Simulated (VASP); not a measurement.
# LaSc2F (P4/mmm) in VASP: further runs

LaSc2F is run at these levels: PBE; tasks: single point, relaxation of cell and atoms.

Program: VASP 6.6.1. These are calculated values, not measurements. Logs are shortened: lines on timing, memory, paths and dates and some standing lists are left out, and cuts for length are marked.

**1. The cell of the first run**

It takes space group P4/mmm (No. 123, tetragonal). The conventional cell has a = 4.180 Å, b = 4.180 Å, c = 4.815 Å, α = 90.00°, β = 90.00°, γ = 90.00°. Within 3.2 Å of La (site symmetry 4/mmm) lie 2 F at 2.41 Å and 4 Sc at 2.96 Å. Sc (site symmetry 4/mmm) has 2 Sc at 2.41 Å and 4 La at 2.96 Å within 3.2 Å. Within 3.2 Å of Sc (site symmetry 4/mmm) lie 2 Sc at 2.41 Å and 4 F at 2.96 Å. F (site symmetry 4/mmm) has 2 La at 2.41 Å and 4 Sc at 2.96 Å within 3.2 Å.

The cell was generated, and may not be a known phase.

**2. Single point, PBE**

INCAR

```
SYSTEM = LaSc2F
ALGO = Normal
EDIFF = 1E-7
ENCUT = 520
GGA = PE
ISIF = 2
ISMEAR = 0
LASPH = .TRUE.
LCHARG = .FALSE.
LREAL = .FALSE.
LWAVE = .FALSE.
NBANDS = 28
NELM = 60
PREC = Accurate
SIGMA = 0.1
```

KPOINTS

```
k-points
0
G
  4 4 4
  0 0 0
```

POSCAR

```
LaSc2F
1.0
    4.1800999700      0.0000000000      0.0000000000
    0.0000000000      4.1800999700      0.0000000000
    0.0000000000      0.0000000000      4.8149879300
La Sc F
1 2 1
Direct
    0.5000000000      0.5000000000      0.0000000000
    0.0000000000      0.0000000000      0.0000000000
    0.0000000000      0.0000000000      0.5000000000
    0.5000000000      0.5000000000      0.5000000000
```

Potentials or basis: VASP PAW PBE potentials, release 64 (La, Sc_sv, F).

Command:

```bash
$ cat potpaw_PBE.64/La/POTCAR potpaw_PBE.64/Sc_sv/POTCAR potpaw_PBE.64/F/POTCAR > POTCAR
$ mpirun -np 1 vasp_std > vasp.out
```

OUTCAR:

```text
SYSTEM = LaSc2F
   EDIFF = 1E-7
   ENCUT = 520
   GGA = PE
   ISIF = 2
   ISMEAR = 0
   LASPH = .TRUE.
   LREAL = .FALSE.
   NELM = 60
   PREC = Accurate

 ion  position               nearest neighbor table
   1  0.500  0.500  0.000-   4 2.41   4 2.41   2 2.96   2 2.96   2 2.96   2 2.96
   2  0.000  0.000  0.000-   3 2.41   3 2.41   1 2.96   1 2.96   1 2.96   1 2.96
   3  0.000  0.000  0.500-   2 2.41   2 2.41
   4  0.500  0.500  0.500-   1 2.41   1 2.41

  LATTYP: Found a simple tetragonal cell.
 ALAT       =     4.1800999700
 C/A-ratio  =     1.1518834393

  Lattice vectors:

 A1 = (   4.1800999700,   0.0000000000,   0.0000000000)
 A2 = (   0.0000000000,   4.1800999700,   0.0000000000)
 A3 = (   0.0000000000,   0.0000000000,   4.8149879300)

Analysis of symmetry for initial positions (statically):
=====================================================================
 Subroutine PRICEL returns:
 Original cell was already a primitive cell.

 Routine SETGRP: Setting up the symmetry group for a
 simple tetragonal supercell.

 Subroutine GETGRP returns: Found 16 space group operations
 (whereof 16 operations were pure point group operations)
 out of a pool of 16 trial point group operations.

The static configuration has the point symmetry D_4h.

Analysis of symmetry for dynamics (positions and initial velocities):
=====================================================================
 Subroutine PRICEL returns:
 Original cell was already a primitive cell.

 Routine SETGRP: Setting up the symmetry group for a
 simple tetragonal supercell.

 Subroutine GETGRP returns: Found 16 space group operations
 (whereof 16 operations were pure point group operations)
 out of a pool of 16 trial point group operations.

The dynamic configuration has the point symmetry D_4h.

 Subroutine INISYM returns: Found 16 space group operations
 (whereof 16 operations are pure point group operations),
 and found     1 'primitive' translations

----------------------------------------------------------------------------------------

                                     Primitive cell
[... 81 lines left out ...]
   ICHARG =      2    charge: 1-file 2-atom 10-const
   ISPIN  =      1    spin polarized calculation?
   LNONCOLLINEAR =      F non collinear calculations
   LSORBIT =      F    spin-orbit coupling
   LASPH  =      T    aspherical Exc in radial PAW
   ENCUT  =  520.0 eV  38.22 Ry    6.18 a.u.   7.77  7.77  8.95*2*pi/ulx,y,z
   NELM   =     60;   NELMIN=  2; NELMDL= -5     # of ELM steps
   EDIFF  = 0.1E-06   stopping-criterion for ELM
   LREAL  =      F    real-space projection
   EDIFFG = 0.1E-05   stopping-criterion for IOM
   NSW    =      0    number of steps for IOM
   IBRION =     -1    ionic relax: 0-MD 1-quasi-New 2-CG
   NFREE  =      0    steps in history (QN), initial steepest desc. (CG)
   ISIF   =      2    stress and relaxation
   ISYM   =      2    0-nonsym 1-usesym 2-fastsym
   POTIM  = 0.5000    time-step for ionic-motion
   TEBEG  =    0.0;   TEEND  =   0.0 temperature during run
   PSTRESS=    0.0 pullay stress
   NELECT =      40.0000    total number of electrons
   NUPDOWN=      -1.0000    fix difference up-down
   EMIN   =  10.00;   EMAX   =-10.00  energy-range for DOS
   EFERMI =   0.00;   METHOD = LEGACY
   ISMEAR =     0;   SIGMA  =   0.10  broadening in eV -4-tet -1-fermi 0-gaus
   EFERMI_NEDOS =   21; number of points for ismear=-14 and -15
   IALGO  =     38    algorithm
   IMIX   =      4    mixing-type and parameters
     AMIX     =   0.40;   BMIX     =  1.00
     AMIX_MAG =   1.60;   BMIX_MAG =  1.00
  volume/ion in A,a.u.               =      21.03       141.94
  Fermi-wavevector in a.u.,A,eV,Ry     =   1.277729  2.414557 22.212744  1.632591
  Thomas-Fermi vector in A             =   2.410312
   LORBIT       =      0    0 simple, 1 ext, 2 COOP (PROOUT), +10 PAW based schemes
   GGA     = PE    functional components
   LHFCALC =     F    Hartree Fock is set to
   AEXX    =    0.0000 exact exchange contribution
   IVDW    =     0    specifies the selected vdW correction
   LEPSILON=     F    determine dielectric tensor
   LRPA    =     F    only Hartree local field effects (RPA)
 non-spin polarized calculation
 Gauss-broadening in eV      SIGMA  =   0.10
  energy-cutoff  :      520.00
  volume of cell :       84.13
 maximum number of plane-waves:      2290
 NGX is ok and might be reduce to    32

 number of electron      39.9999995 magnetization

 Free energy of the ion-electron system (eV)
  ---------------------------------------------------
  ext. energy  EPLUGINS =         0.00000000
  ---------------------------------------------------
  free energy    TOTEN  =       -20.29129500 eV

  energy without entropy =      -20.27582963  energy(sigma->0) =      -20.28356231

 E-fermi :   6.0491     XC(G=0): -10.1447

 val. band max:        6.0398291363   @ k =   0.2500   0.2500   0.5000
 cond. band min:       6.0518113771   @ k =   0.0000   0.0000   0.2500
 fundamental gap:      0.0119822409
 Fermi energy:         6.0490584541

 k-point     1 :       0.0000    0.0000    0.0000
  band No.  band energies     occupation
      1     -43.4350      2.00000
      2     -42.3112      2.00000
      3     -26.1727      2.00000
      4     -22.9422      2.00000
      5     -22.1135      2.00000
      6     -22.1135      2.00000
[... 547 lines left out ...]
     27       8.5957      0.00000
     28       8.7368      0.00000

------------------------ aborting loop because EDIFF is reached ----------------------------------------

  FORCE on cell =-STRESS in cart. coord.  units (eV):
  Direction    XX          YY          ZZ          XY          YZ          ZX
  --------------------------------------------------------------------------------------
  -------------------------------------------------------------------------------------
  Total        3.1381890      3.1381890      8.9045604      0.0000000      0.0000000      0.0000000
  in kB       59.7614519     59.7614519    169.5721509      0.0000000      0.0000000      0.0000000
  external PRESSURE =      96.3650182 kB  Pullay stress =       0.0000000 kB

 VOLUME and BASIS-vectors are now :
 -----------------------------------------------------------------------------
  energy-cutoff  :      520.00
  volume of cell :       84.13
      direct lattice vectors                 reciprocal lattice vectors
     4.180099970  0.000000000  0.000000000     0.239228728  0.000000000  0.000000000
     0.000000000  4.180099970  0.000000000     0.000000000  0.239228728  0.000000000
     0.000000000  0.000000000  4.814987930     0.000000000  0.000000000  0.207684840

 POSITION                                       TOTAL-FORCE (eV/Angst)
 -----------------------------------------------------------------------------------
      2.09005      2.09005      0.00000         0.000000      0.000000      0.000000
      0.00000      0.00000      0.00000         0.000000      0.000000      0.000000
      0.00000      0.00000      2.40749         0.000000      0.000000      0.000000
      2.09005      2.09005      2.40749         0.000000      0.000000      0.000000
 -----------------------------------------------------------------------------------
    total drift:                                0.000000     -0.000000     -0.000000

  FREE ENERGIE OF THE ION-ELECTRON SYSTEM (eV)
  ---------------------------------------------------
  free  energy   TOTEN  =       -20.2912949968 eV

  energy  without entropy=      -20.2758296282  energy(sigma->0) =      -20.28356231
```

stdout:

```text
POSCAR found type information on POSCAR LaScF
 POSCAR found :  3 types and       4 ions
 scaLAPACK will be used
 LDA part: xc-table for (Slater+PW92), standard interpolation
 POSCAR, INCAR and KPOINTS ok, starting setup
 FFT: planning ... GRIDC
 FFT: planning ... GRID_SOFT
 FFT: planning ... GRID
 WAVECAR not read
 entering main loop
```

It took 42 s on 1 thread of Intel Xeon Platinum 8488C (Sapphire Rapids), shared host; peak memory 0.22 GiB.

What came out:

```
Free energy            : -20.2913 eV
Pressure               : 9.6 GPa
Band gap on the k mesh : zero (bands 20 and 21 overlap by 1.07 eV)
```

Levels at points of the mesh, in eV from the Fermi level:
| k point | band 17 | band 18 | band 19 | band 20 | band 21 | band 22 | band 23 | band 24 |
| --- | --- | --- | --- | --- | --- | --- | --- | --- |
| (0.00, 0.00, 0.00) | -3.35 | -2.23 | -0.73 | -0.73 | -0.50 | -0.44 | 1.24 | 1.70 |
| (0.50, 0.00, 0.00) | -1.17 | -1.01 | -0.93 | -0.41 | 0.20 | 0.61 | 1.47 | 1.64 |
| (0.50, 0.50, 0.00) | -1.82 | -1.82 | -1.68 | -0.24 | 0.56 | 1.95 | 1.95 | 2.15 |
| (0.00, 0.00, 0.50) | -2.23 | -1.82 | -0.86 | -0.23 | 0.54 | 1.10 | 1.10 | 1.32 |
| (0.50, 0.00, 0.50) | -1.08 | -0.11 | 0.04 | 0.56 | 0.69 | 1.19 | 1.70 | 1.86 |
| (0.50, 0.50, 0.50) | -0.83 | -0.34 | -0.34 | 0.57 | 0.57 | 1.11 | 1.52 | 1.67 |

Caveat: the k points lie up to 0.38 Å⁻¹ apart, too coarse for converged energies and pressures of a metal; spin-orbit coupling is left out, which moves the levels of the heavy elements.

**3. Single point, PBE**

This run uses another cell than the first one, of 24.66 Å³/atom.

INCAR

```
ALGO = Normal
EDIFF = 1E-6
ENCUT = 520
GGA = PE
ISIF = 2
ISMEAR = 0
LASPH = True
LCHARG = True
LELF = True
LREAL = False
LVHAR = True
LWAVE = False
NBANDS = 28
NELM = 80
PREC = Accurate
SIGMA = 0.1
```

KPOINTS

```
k-points
0
Gamma
  4 4 4
```

POSCAR

```
LaSc2F
1.0
    4.2733869031      0.0000000000      0.0000000000
    0.0000000000      4.2733869031      0.0000000000
    0.0000000000      0.0000000000      5.4018560305
La Sc F
1 2 1
Direct
    0.5000000000      0.5000000000      0.0000000000
    0.0000000000      0.0000000000      0.0000000000
    0.0000000000      0.0000000000      0.5000000000
    0.5000000000      0.5000000000      0.5000000000
```

Potentials or basis: VASP PAW PBE potentials, release 64 (La, Sc_sv, F).

Command:

```bash
$ cat potpaw_PBE.64/La/POTCAR potpaw_PBE.64/Sc_sv/POTCAR potpaw_PBE.64/F/POTCAR > POTCAR
$ mpirun -np 1 vasp_std > vasp.out
```

Wall time 48 s (1 thread of Intel Xeon Platinum 8488C (Sapphire Rapids), shared host); peak memory 0.22 GiB.

Results (log left out):

```yaml
Free_energy: -20.8455 eV
Pressure: 0.2 GPa
Band_gap_on_the_k_mesh: zero (bands 20 and 21 overlap by 0.63 eV)
```

Stress tensor (GPa, compression positive):
```
0.11 0.00 0.00
0.00 0.11 0.00
0.00 0.00 0.31
```

Levels at points of the mesh, in eV from the Fermi level:
```tsv
k point	band 18	band 19	band 20	band 21	band 22	band 23
(0.00, 0.00, 0.00)	-1.92	-0.43	-0.39	-0.32	-0.32	0.58
(0.50, 0.00, 0.00)	-1.00	-0.57	0.01	0.20	0.35	1.34
(0.50, 0.50, 0.00)	-1.45	-1.45	-0.06	0.53	1.43	1.70
(0.00, 0.00, 0.50)	-1.71	-1.20	-0.30	0.47	0.97	0.97
(0.50, 0.00, 0.50)	-0.58	0.09	0.10	0.53	1.09	1.15
(0.50, 0.50, 0.50)	-0.43	-0.43	0.31	0.31	0.60	0.83
```

Caveat: the k points lie up to 0.37 Å⁻¹ apart, too coarse for converged energies and pressures of a metal; spin-orbit coupling is left out, which moves the levels of the heavy elements.

**4. Relaxation of cell and atoms, PBE**

INCAR

```
SYSTEM = LaSc2F
  PREC = Accurate
  ENCUT = 600
  EDIFF = 1E-6
  ISMEAR = 0
  SIGMA = 0.1
  LREAL = .FALSE.
  LASPH = .TRUE.
  NELM = 80
  ALGO = Normal
  ISIF = 3
  LWAVE = .FALSE.
  LCHARG = .FALSE.
  GGA = PE
  IBRION = 2
  NSW = 90
  EDIFFG = -0.04
```

KPOINTS

```
Automatic mesh
0
G
  4 4 4
  0 0 0
```

POSCAR

```
LaSc2F
1.0
    4.1800999700      0.0000000000      0.0000000000
    0.0000000000      4.1800999700      0.0000000000
    0.0000000000      0.0000000000      4.8149879300
La Sc F
1 2 1
Direct
    0.5000000000      0.5000000000      0.0000000000
    0.0000000000      0.0000000000      0.0000000000
    0.0000000000      0.0000000000      0.5000000000
    0.5000000000      0.5000000000      0.5000000000
```

Command:

```bash
$ cat potpaw_PBE.64/La/POTCAR potpaw_PBE.64/Sc_sv/POTCAR potpaw_PBE.64/F/POTCAR > POTCAR
$ mpirun -np 1 vasp_std > vasp.out
```

Run time: 2.9 min. Hardware: 1 thread of Intel Xeon Platinum 8488C (Sapphire Rapids), shared host; peak memory 0.26 GiB.

It converged, with:

* Free energy: -20.8382 eV
* Relaxed volume: 24.88 Å³/atom
* Relaxed cell: a = 4.296 Å, b = 4.296 Å, c = 5.394 Å, α = 90.00°, β = 90.00°, γ = 90.00°
* Space group after relaxing (to 0.1 Å): P4/mmm (No. 123)
* Energy gained by relaxing: 135.9 meV/atom
* Ionic steps: 5
* Pressure after relaxing: -0.1 GPa
* Band gap on the k mesh: zero (bands 20 and 21 overlap by 0.63 eV)

Stress tensor (GPa, compression positive):
```
-0.18  0.00  0.00
 0.00 -0.18  0.00
 0.00  0.00  0.14
```

Step by step:
| step | energy change (eV) | largest force (eV/Å) | pressure (GPa) | volume (Å³) |
| --- | --- | --- | --- | --- |
| 1 | 0.0000 | 0.0000 | 9.65 | 84.13 |
| 2 | -0.5361 | 0.0000 | -0.13 | 100.38 |
| 3 | -0.5362 | 0.0000 | -0.28 | 100.84 |
| 4 | -0.5402 | 0.0000 | -0.21 | 100.29 |
| 5 | -0.5436 | 0.0000 | -0.07 | 99.53 |

Final structure:
```yaml
crystal:
  lattice:
    - [4.29559, 0.00000, 0.00000]
    - [0.00000, 4.29559, 0.00000]
    - [0.00000, 0.00000, 5.39398]
  atoms:
    - { symbol: La, position: [0.50000, 0.50000, 0.00000] }
    - { symbol: Sc, position: [0.00000, 0.00000, 0.00000] }
    - { symbol: Sc, position: [0.00000, 0.00000, 0.50000] }
    - { symbol: F, position: [0.50000, 0.50000, 0.50000] }
```

Levels at points of the mesh, in eV from the Fermi level:
```
           k point  band 18  band 19  band 20  band 21  band 22  band 23
(0.00, 0.00, 0.00)    -1.88    -0.43    -0.37    -0.32    -0.32     0.59
(0.50, 0.00, 0.00)    -1.01    -0.57     0.00     0.23     0.34     1.32
(0.50, 0.50, 0.00)    -1.43    -1.43    -0.06     0.51     1.44     1.66
(0.00, 0.00, 0.50)    -1.66    -1.20    -0.28     0.49     0.97     1.06
(0.50, 0.00, 0.50)    -0.57     0.08     0.09     0.51     1.09     1.14
(0.50, 0.50, 0.50)    -0.40    -0.40     0.31     0.31     0.60     0.82
```

Caveat: the k points lie up to 0.37 Å⁻¹ apart in the final cell, too coarse for converged energies and pressures of a metal; the volume moved by over 15 % at a fixed basis, so the end points are rough; spin-orbit coupling is left out, which moves the levels of the heavy elements.

**5. Single point, PBE**

This run uses another cell than the first one, of 24.56 Å³/atom.

INCAR

```
SYSTEM = LaSc2F
PREC     = Accurate       ! precision mode
ENCUT    = 520            ! plane-wave cutoff, eV
EDIFF    = 1E-6           ! SCF threshold, eV
ISMEAR   = 0              ! smearing method
SIGMA    = 0.1            ! smearing width, eV
LREAL    = .FALSE.        ! projectors in reciprocal space
LASPH    = .TRUE.         ! aspherical terms in the spheres
NELM     = 60             ! most SCF steps
ALGO     = Normal         ! electronic algorithm
ISIF     = 2              ! what is computed and relaxed
LWAVE    = .FALSE.        ! write WAVECAR
LCHARG   = .FALSE.        ! write CHGCAR
GGA      = PE             ! functional
NBANDS   = 28             ! bands
```

KPOINTS

```
regular mesh
0
G
  12 12 10
  0 0 0
```

POSCAR

```
LaSc2F
1.0
    4.2354624384      0.0000000000      0.0000000000
    0.0000000000      4.2354624384      0.0000000000
    0.0000000000      0.0000000000      5.4754878888
La Sc F
1 2 1
Direct
    0.5000000000      0.5000000000      0.0000000000
    0.0000000000      0.0000000000      0.0000000000
    0.0000000000      0.0000000000      0.5000000000
    0.5000000000      0.5000000000      0.5000000000
```

Command:

```bash
$ cat potpaw_PBE.64/La/POTCAR potpaw_PBE.64/Sc_sv/POTCAR potpaw_PBE.64/F/POTCAR > POTCAR
$ mpirun -np 1 vasp_std > vasp.out
```

Run time: 6.2 min. Hardware: 1 thread of Intel Xeon Platinum 8488C (Sapphire Rapids), shared host; peak memory 0.58 GiB.

The run converged. Its results:

* Free energy: -20.8311 eV
* Pressure: 0.0 GPa
* Band gap on the k mesh: zero (bands 20 and 21 overlap by 0.72 eV)

Levels at points of the mesh, in eV from the Fermi level:
| k point | band 17 | band 18 | band 19 | band 20 | band 21 | band 22 | band 23 | band 24 |
| --- | --- | --- | --- | --- | --- | --- | --- | --- |
| (0.00, 0.00, 0.00) | -3.47 | -2.01 | -0.44 | -0.43 | -0.28 | -0.28 | 0.51 | 0.93 |
| (0.50, 0.00, 0.00) | -1.46 | -1.00 | -0.55 | 0.05 | 0.10 | 0.38 | 1.34 | 1.44 |
| (0.50, 0.50, 0.00) | -1.91 | -1.49 | -1.49 | -0.04 | 0.55 | 1.34 | 1.73 | 1.73 |
| (0.00, 0.00, 0.50) | -2.50 | -1.82 | -1.25 | -0.35 | 0.41 | 0.95 | 0.95 | 1.06 |
| (0.50, 0.00, 0.50) | -1.07 | -0.66 | 0.09 | 0.10 | 0.57 | 1.04 | 1.16 | 1.24 |
| (0.50, 0.50, 0.50) | -1.10 | -0.49 | -0.49 | 0.29 | 0.29 | 0.53 | 0.83 | 1.23 |

Caveat: spin-orbit coupling is left out, which moves the levels of the heavy elements.

**6. The runs side by side**

| task | cell | k mesh | cutoff (eV) | gap on the mesh (eV) | pressure (GPa) |
| --- | --- | --- | --- | --- | --- |
| single point | a = 4.180, b = 4.180, c = 4.815 Å, 4 atoms | 4 × 4 × 4 | 520 | none | 9.6 |
| single point | a = 4.273, b = 4.273, c = 5.402 Å, 4 atoms | 4 × 4 × 4 | 520 | none | 0.2 |
| relaxation of cell and atoms | relaxed from a = 4.180, b = 4.180, c = 4.815 Å, 4 atoms | 4 × 4 × 4 | 600 | none | -0.1 |
| single point | a = 4.235, b = 4.235, c = 5.475 Å, 4 atoms | 12 × 12 × 10 | 520 | none | 0.0 |

Alike in all rows: level PBE; potentials or basis VASP PAW PBE potentials, release 64 (La, Sc_sv, F); no spin polarisation; smearing gaussian 0.1 eV.

Caveats: some runs use coarse meshes; spin-orbit coupling is left out, which moves the levels of the heavy elements; the volume moved by over 15 % at a fixed basis, so the end points are rough (at least some runs).

Total energies depend on the potentials used, so only differences within one code and one set of settings carry meaning.

The gap in the log of VASP goes by the Fermi energy; the results here count the filled bands.